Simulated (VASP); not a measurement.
Input of a VASP 6.6.1 run:

The input POSCAR:

```
Cs2HfAg6
1.0
    0.0000000000      4.9351650000      4.9351650000
    4.9351650000      0.0000000000      4.9351650000
    4.9351650000      4.9351650000      0.0000000000
Ag Hf Cs
6 1 2
Direct
    0.7563000000      0.2437000000      0.2437000000
    0.2437000000      0.7563000000      0.2437000000
    0.2437000000      0.7563000000      0.7563000000
    0.7563000000      0.2437000000      0.7563000000
    0.2437000000      0.2437000000      0.7563000000
    0.7563000000      0.7563000000      0.2437000000
    0.0000000000      0.0000000000      0.0000000000
    0.2500000000      0.2500000000      0.2500000000
    0.7500000000      0.7500000000      0.7500000000
```

Contents of INCAR.step1:

```
SYSTEM = Cs2HfAg6
ALGO = Normal ; EDIFF = 1E-4
ENCUT = 520 ; GGA = PE
ISMEAR = -1 ; LASPH = .TRUE.
LCHARG = .FALSE. ; LREAL = .FALSE.
LWAVE = .TRUE. ; NBANDS = 57
NELM = 60 ; PREC = Accurate
SIGMA = 0.0562
```

File INCAR.step2:

```
SYSTEM = Cs2HfAg6
ALGO = Normal ; EDIFF = 1E-7
ENCUT = 520 ; ISIF = 2
ISMEAR = -1 ; ISTART = 1
LASPH = .TRUE. ; LCHARG = .FALSE.
LMIXTAU = .TRUE. ; LREAL = .FALSE.
LWAVE = .FALSE. ; METAGGA = R2SCAN
NBANDS = 57 ; NELM = 60
PREC = Accurate ; SIGMA = 0.0562
```

KPOINTS

```
k-points
0
G
  6 6 6
  0 0 0
```

Potentials or basis: VASP PAW PBE potentials, release 64 (Ag, Hf_pv, Cs_sv).

Command:

```bash
$ cat potpaw_PBE.64/Ag/POTCAR potpaw_PBE.64/Hf_pv/POTCAR potpaw_PBE.64/Cs_sv/POTCAR > POTCAR
$ cp INCAR.step1 INCAR
$ mpirun -np 1 vasp_std > vasp.out
$ cp INCAR.step2 INCAR
$ mpirun -np 1 vasp_std > vasp.out
```

(1) What does it give for the pressure?

(2) Predict the band gap on the k mesh.

(3) Estimate the largest force.

Results:

(1) 12.4 GPa.

(2) zero (bands 47 and 48 overlap by 0.22 eV).

(3) 3.412 eV/Å.

Caveat: the cell stands under pressure; the PAW data sets were made with another functional, which shifts forces and pressure a little; spin-orbit coupling is left out, which moves the levels of the heavy elements.

The r2SCAN single point behind this (9 atoms in its input) needed 21 min on one MPI rank of Intel Xeon 8481C. The host was shared with other jobs, which can slow a run.
